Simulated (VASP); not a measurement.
# Au (Fm-3m) in VASP: notebook

Au is run at these levels: PBE; tasks: single point.

All numbers are computed with VASP 6.6.1; they aren't measurements. Logs are shortened: lines on timing, memory, paths and dates and some standing lists are left out, and cuts for length are marked.

### Step 1. The cell of the first run

It takes space group Fm-3m (No. 225, cubic). Conventional cell: a = 4.279 Å, b = 4.279 Å, c = 4.279 Å, α = 90.00°, β = 90.00°, γ = 90.00°. Within 4.0 Å of Au (site symmetry m-3m) lie 12 Au at 3.03 Å.

### Step 2. Single point, PBE (19.59 Å³/atom)

Contents of INCAR:

```
SYSTEM = Au
PREC = Accurate ; ENCUT = 500
EDIFF = 1E-6 ; ISMEAR = 0
SIGMA = 0.1 ; LREAL = .False.
LASPH = .True. ; NELM = 120
ALGO = Normal ; ISIF = 2
LWAVE = .False. ; LCHARG = .False.
GGA = PE ; NBANDS = 12
GGA_COMPAT = .False.
```

Contents of KPOINTS:

```
Automatic mesh
0
Gamma
  18 18 18
  0 0 0
```

Contents of POSCAR:

```
Au
1.0
    0.0000000000      2.1396482593      2.1396482593
    2.1396482593      0.0000000000      2.1396482593
    2.1396482593      2.1396482593      0.0000000000
Au
1
Direct
    0.0000000000      0.0000000000      0.0000000000
```

Potentials or basis: VASP PAW PBE potentials, release 64 (Au).

On the command line:

```
$ cat potpaw_PBE.64/Au/POTCAR > POTCAR
$ mpirun -np 1 vasp_std > vasp.out
```

OUTCAR:

```text
SYSTEM = Au
   PREC = Accurate
   ENCUT = 500
   EDIFF = 1E-6
   ISMEAR = 0
   LREAL = .False.
   LASPH = .True.
   NELM = 120
   ISIF = 2
   GGA = PE

 ion  position               nearest neighbor table
   1  0.000  0.000  0.000-

  LATTYP: Found a face centered cubic cell.
 ALAT       =     4.2792965186

  Lattice vectors:

 A1 = (   0.0000000000,   2.1396482593,   2.1396482593)
 A2 = (   2.1396482593,   0.0000000000,   2.1396482593)
 A3 = (   2.1396482593,   2.1396482593,   0.0000000000)

Analysis of symmetry for initial positions (statically):
=====================================================================
 Subroutine PRICEL returns:
 Original cell was already a primitive cell.

 Routine SETGRP: Setting up the symmetry group for a
 face centered cubic supercell.

 Subroutine GETGRP returns: Found 48 space group operations
 (whereof 48 operations were pure point group operations)
 out of a pool of 48 trial point group operations.

The static configuration has the point symmetry O_h .

Analysis of symmetry for dynamics (positions and initial velocities):
=====================================================================
 Subroutine PRICEL returns:
 Original cell was already a primitive cell.

 Routine SETGRP: Setting up the symmetry group for a
 face centered cubic supercell.

 Subroutine GETGRP returns: Found 48 space group operations
 (whereof 48 operations were pure point group operations)
 out of a pool of 48 trial point group operations.

The dynamic configuration has the point symmetry O_h .

 Subroutine INISYM returns: Found 48 space group operations
 (whereof 48 operations are pure point group operations),
 and found     1 'primitive' translations

----------------------------------------------------------------------------------------

                                     Primitive cell

  volume of cell :      19.5910

  direct lattice vectors                    reciprocal lattice vectors
     0.000000000  2.139648259  2.139648259    -0.233683269  0.233683269  0.233683269
     2.139648259  0.000000000  2.139648259     0.233683269 -0.233683269  0.233683269
     2.139648259  2.139648259  0.000000000     0.233683269  0.233683269 -0.233683269

  length of vectors
     3.025919587  3.025919587  3.025919587     0.404751295  0.404751295  0.404751295

  position of ions in fractional coordinates (direct lattice)
     0.000000000  0.000000000  0.000000000

  ion indices of the primitive-cell ions
   primitive index   ion index
                 1           1

----------------------------------------------------------------------------------------

 KPOINTS: Automatic mesh

Automatic generation of k-mesh.
 Grid dimensions read from file:
 generate k-points for:   18   18   18

 Generating k-lattice:

  Cartesian coordinates                     Fractional coordinates (reciprocal lattice)
    -0.012982404  0.012982404  0.012982404     0.055555556  0.000000000  0.000000000
     0.012982404 -0.012982404  0.012982404     0.000000000  0.055555556  0.000000000
     0.012982404  0.012982404 -0.012982404     0.000000000  0.000000000  0.055555556

  Length of vectors
     0.022486183  0.022486183  0.022486183

  Shift w.r.t. Gamma in fractional coordinates (k-lattice)
     0.000000000  0.000000000  0.000000000

 Subroutine IBZKPT returns following result:
 ===========================================

 Found    195 irreducible k-points:

 Following reciprocal coordinates:
            Coordinates               Weight
  0.000000  0.000000  0.000000      1.000000
  0.055556  0.000000  0.000000      8.000000
  0.111111  0.000000  0.000000      8.000000
  0.166667  0.000000  0.000000      8.000000
  0.222222  0.000000  0.000000      8.000000
  0.277778  0.000000  0.000000      8.000000
[... 16 lines left out ...]
 -0.277778  0.055556  0.000000     24.000000
 -0.222222  0.055556  0.000000     24.000000
 [... further k-points ...]
   k-points           NKPTS =    195   k-points in BZ     NKDIM =    195   number of bands    NBANDS=     12
   number of dos      NEDOS =    301   number of ions     NIONS =      1
   total plane-waves  NPLWV =  13824
   dimension x,y,z NGX =    24 NGY =   24 NGZ =   24
   dimension x,y,z NGXF=    48 NGYF=   48 NGZF=   48
   ions per type =               1
   NGX,Y,Z   is equivalent  to a cutoff of  13.19, 13.19, 13.19 a.u.
   NGXF,Y,Z  is equivalent  to a cutoff of  26.37, 26.37, 26.37 a.u.
 SYSTEM =  Au
   PREC   = accura    normal or accurate (medium, high low for compatibility)
   ISTART =      0    job   : 0-new  1-cont  2-samecut
   ICHARG =      2    charge: 1-file 2-atom 10-const
   ISPIN  =      1    spin polarized calculation?
   LNONCOLLINEAR =      F non collinear calculations
   LSORBIT =      F    spin-orbit coupling
   LASPH  =      T    aspherical Exc in radial PAW
   ENCUT  =  500.0 eV  36.75 Ry    6.06 a.u.   5.52  5.52  5.52*2*pi/ulx,y,z
   NELM   =    120;   NELMIN=  2; NELMDL= -5     # of ELM steps
   EDIFF  = 0.1E-05   stopping-criterion for ELM
   LREAL  =      F    real-space projection
   EDIFFG = 0.1E-04   stopping-criterion for IOM
   NSW    =      0    number of steps for IOM
   IBRION =     -1    ionic relax: 0-MD 1-quasi-New 2-CG
   NFREE  =      0    steps in history (QN), initial steepest desc. (CG)
   ISIF   =      2    stress and relaxation
   ISYM   =      2    0-nonsym 1-usesym 2-fastsym
   POTIM  = 0.5000    time-step for ionic-motion
   TEBEG  =    0.0;   TEEND  =   0.0 temperature during run
   PSTRESS=    0.0 pullay stress
   NELECT =      11.0000    total number of electrons
   NUPDOWN=      -1.0000    fix difference up-down
   EMIN   =  10.00;   EMAX   =-10.00  energy-range for DOS
   EFERMI =   0.00;   METHOD = LEGACY
   ISMEAR =     0;   SIGMA  =   0.10  broadening in eV -4-tet -1-fermi 0-gaus
   EFERMI_NEDOS =   21; number of points for ismear=-14 and -15
   IALGO  =     38    algorithm
   IMIX   =      4    mixing-type and parameters
     AMIX     =   0.40;   BMIX     =  1.00
     AMIX_MAG =   1.60;   BMIX_MAG =  1.00
  volume/ion in A,a.u.               =      19.59       132.21
  Fermi-wavevector in a.u.,A,eV,Ry     =   1.350579  2.552224 24.817894  1.824064
  Thomas-Fermi vector in A             =   2.478072
   LORBIT       =      0    0 simple, 1 ext, 2 COOP (PROOUT), +10 PAW based schemes
   GGA     = PE    functional components
   LHFCALC =     F    Hartree Fock is set to
   AEXX    =    0.0000 exact exchange contribution
   IVDW    =     0    specifies the selected vdW correction
   LEPSILON=     F    determine dielectric tensor
   LRPA    =     F    only Hartree local field effects (RPA)
 non-spin polarized calculation
 Gauss-broadening in eV      SIGMA  =   0.10
  energy-cutoff  :      500.00
  volume of cell :       19.59
 maximum number of plane-waves:       531
 NGX is ok and might be reduce to    24

 number of electron      11.0000001 magnetization

 Free energy of the ion-electron system (eV)
  ---------------------------------------------------
  ext. energy  EPLUGINS =         0.00000000
  ---------------------------------------------------
  free energy    TOTEN  =        -3.16900952 eV

  energy without entropy =       -3.16748578  energy(sigma->0) =       -3.16824765

 E-fermi :   7.2597     XC(G=0): -11.8954

 val. band max:        7.2409222975   @ k =   0.5000   0.0556   0.0000
 cond. band min:       7.3068634698   @ k =   0.5000   0.1667   0.0556
 fundamental gap:      0.0659411722
 Fermi energy:         7.2596904690

 k-point     1 :       0.0000    0.0000    0.0000
  band No.  band energies     occupation
      1      -1.1520      2.00000
      2       3.3078      2.00000
      3       3.3078      2.00000
      4       3.3078      2.00000
      5       4.4886      2.00000
      6       4.4886      2.00000
      7      21.9402      0.00000
      8      25.1334      0.00000
      9      25.1334      0.00000
     10      25.1334      0.00000
     11      29.6286      0.00000
     12      32.9292      0.00000

 k-point     2 :       0.0556    0.0000    0.0000
  band No.  band energies     occupation
      1      -1.0567      2.00000
      2       3.2815      2.00000
      3       3.3378      2.00000
      4       3.3378      2.00000
      5       4.4762      2.00000
      6       4.4762      2.00000
      7      22.0255      0.00000
      8      24.4072      0.00000
      9      25.2166      0.00000
     10      25.2166      0.00000
     11      30.0961      0.00000
     12      31.8964      0.00000

 k-point     3 :       0.1111    0.0000    0.0000
  band No.  band energies     occupation
      1      -0.7779      2.00000
      2       3.2155      2.00000
      3       3.4161      2.00000
      4       3.4161      2.00000
      5       4.4518      2.00000
      6       4.4518      2.00000
      7      22.0652      0.00000
      8      23.0409      0.00000
      9      25.4390      0.00000
     10      25.4390      0.00000
     11      29.4525      0.00000
     12      31.3118      0.00000

 k-point     4 :       0.1667    0.0000    0.0000
  band No.  band energies     occupation
      1      -0.3406      2.00000
      2       3.1502      2.00000
      3       3.5036      2.00000
      4       3.5036      2.00000
      5       4.4556      2.00000
      6       4.4556      2.00000
      7      20.6653      0.00000
      8      22.8176      0.00000
      9      25.7006      0.00000
     10      25.7006      0.00000
     11      28.3398      0.00000
     12      30.2044      0.00000

 k-point     5 :       0.2222    0.0000    0.0000
  band No.  band energies     occupation
      1       0.1937      2.00000
      2       3.1664      2.00000
      3       3.5417      2.00000
      4       3.5417      2.00000
      5       4.5451      2.00000
      6       4.5451      2.00000
      7      18.6371      0.00000
      8      22.8388      0.00000
      9      25.7722      0.00000
     10      25.7722      0.00000
     11      27.8940      0.00000
     12      29.3897      0.00000
[... 228 lines left out ...]
      1       1.2328      2.00000
      2       3.3103      2.00000
      3       3.3757      2.00000
      4       4.8084      2.00000
      5       5.1720      2.00000
      6       6.0049      2.00000
      7      11.8293      0.00000
      8      21.5880      0.00000
      9      22.9349      0.00000
     10      24.1046      0.00000
     11      29.7094      0.00000
     12      30.0840      0.00000

 k-point    22 :      -0.3333    0.0556    0.0000
  band No.  band energies     occupation
      1       1.1545      2.00000
      2       3.3833      2.00000
      3       3.4442      2.00000
      4       4.1158      2.00000
      5       4.9208      2.00000
      6       5.4192      2.00000
      7      13.7768      0.00000
      8      21.8874      0.00000
      9      23.3408      0.00000
     10      25.0370      0.00000
     11      28.8485      0.00000
     12      29.6423      0.00000

 k-point    23 :      -0.2778    0.0556    0.0000
  band No.  band energies     occupation
      1       0.9102      2.00000
      2       3.3842      2.00000
      3       3.5257      2.00000
      4       3.5524      2.00000
      5       4.6514      2.00000
      6       5.0719      2.00000
      7      15.8568      0.00000
      8      22.2502      0.00000
      9      23.9312      0.00000
     10      26.1442      0.00000
     11      27.8760      0.00000
     12      29.0825      0.00000

 k-point    24 :      -0.2222    0.0556    0.0000
  band No.  band energies     occupation
      1       0.4535      2.00000
      2       3.1309      2.00000
      3       3.5582      2.00000
      4       3.5826      2.00000
      5       4.4298      2.00000
      6       4.8047      2.00000
      7      17.9825      0.00000
      8      22.5538      0.00000
      9      24.5329      0.00000
     10      26.9996      0.00000
     11      27.1911      0.00000
     12      28.8617      0.00000

 [... further k-points ...]

------------------------ aborting loop because EDIFF is reached ----------------------------------------

  FORCE on cell =-STRESS in cart. coord.  units (eV):
  Direction    XX          YY          ZZ          XY          YZ          ZX
  --------------------------------------------------------------------------------------
  -------------------------------------------------------------------------------------
  Total       -1.1600853     -1.1600853     -1.1600853      0.0000000     -0.0000000      0.0000000
  in kB      -94.8731610    -94.8731610    -94.8731610      0.0000000     -0.0000000      0.0000000
  external PRESSURE =     -94.8731610 kB  Pullay stress =       0.0000000 kB

 VOLUME and BASIS-vectors are now :
 -----------------------------------------------------------------------------
  energy-cutoff  :      500.00
  volume of cell :       19.59
      direct lattice vectors                 reciprocal lattice vectors
     0.000000000  2.139648259  2.139648259    -0.233683269  0.233683269  0.233683269
     2.139648259  0.000000000  2.139648259     0.233683269 -0.233683269  0.233683269
     2.139648259  2.139648259  0.000000000     0.233683269  0.233683269 -0.233683269

 POSITION                                       TOTAL-FORCE (eV/Angst)
 -----------------------------------------------------------------------------------
      0.00000      0.00000      0.00000         0.000000      0.000000      0.000000
 -----------------------------------------------------------------------------------
    total drift:                                0.000000     -0.000000     -0.000000

  FREE ENERGIE OF THE ION-ELECTRON SYSTEM (eV)
  ---------------------------------------------------
  free  energy   TOTEN  =        -3.1690095163 eV

  energy  without entropy=       -3.1674857800  energy(sigma->0) =       -3.16824765
```

It took 24 s on 1 thread of Intel Xeon 8481C, shared host; peak memory 0.17 GiB.

What came out:

```yaml
Free_energy: -3.1690 eV
Pressure: -9.5 GPa
Band_gap_on_the_k_mesh: zero (an odd number of electrons rules out a gap without spin polarisation)
```

Caveat: the cell stands under tension; spin-orbit coupling is left out, which moves the levels of the heavy elements.

(Part 1 of 2 ends here.)

The gap in the log of VASP goes by the Fermi energy; the results here count the filled bands.